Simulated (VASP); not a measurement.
Input of a VASP 6.6.1 run:

INCAR

```
SYSTEM = TaN
  PREC = Accurate
  ENCUT = 520
  EDIFF = 1E-8
  ISMEAR = -1
  SIGMA = 0.02
  LREAL = .FALSE.
  LASPH = .TRUE.
  NELM = 120
  ALGO = Normal
  ISIF = 2
  LWAVE = .FALSE.
  LCHARG = .FALSE.
  GGA = PS
  LEFG = .TRUE.
  NBANDS = 15
  GGA_COMPAT = .FALSE.
```

KPOINTS

```
Automatic mesh
0
G
  12 12 10
  0 0 0
```

POSCAR

```
TaN
1.0
    2.9379988584      0.0000000000      0.0000000000
   -1.4689994292      2.5443816477      0.0000000000
    0.0000000000      0.0000000000      2.9118300000
Ta N
1 1
Direct
    0.3333333333      0.6666666667      0.5000000000
    0.0000000000      0.0000000000      0.0000000000
```

Potentials or basis: VASP PAW PBE potentials, release 64 (Ta_pv, N).

Run with:

```bash
$ cat potpaw_PBE.64/Ta_pv/POTCAR potpaw_PBE.64/N/POTCAR > POTCAR
$ mpirun -np 1 vasp_std > vasp.out
```

Q: What does it give for the pressure?

A: -7.7 GPa.

Q: What does it give for the band gap on the k mesh?

A: Zero (bands 8 and 9 overlap by 0.48 eV).

Stress tensor (GPa, compression positive):
```
 -5.46   0.00   0.00
  0.00  -5.46   0.00
  0.00   0.00 -12.17
```

Caveat: the cell differs from its parent crystal (zz strain of +1 %); the stress differs along the axes, from -12 to -5 GPa; without QUAD_EFG the Cq values of the log hold for a quadrupole moment of 1 mb, not for the nuclei; the PAW data sets were made with another functional, which shifts forces and pressure a little; spin-orbit coupling is left out, which moves the levels of the heavy elements.

Time and hardware: the VASP run behind this (2 atoms in its input) took 24 s of wall time on one MPI rank of Intel Xeon 8481C. The host was shared with other jobs.
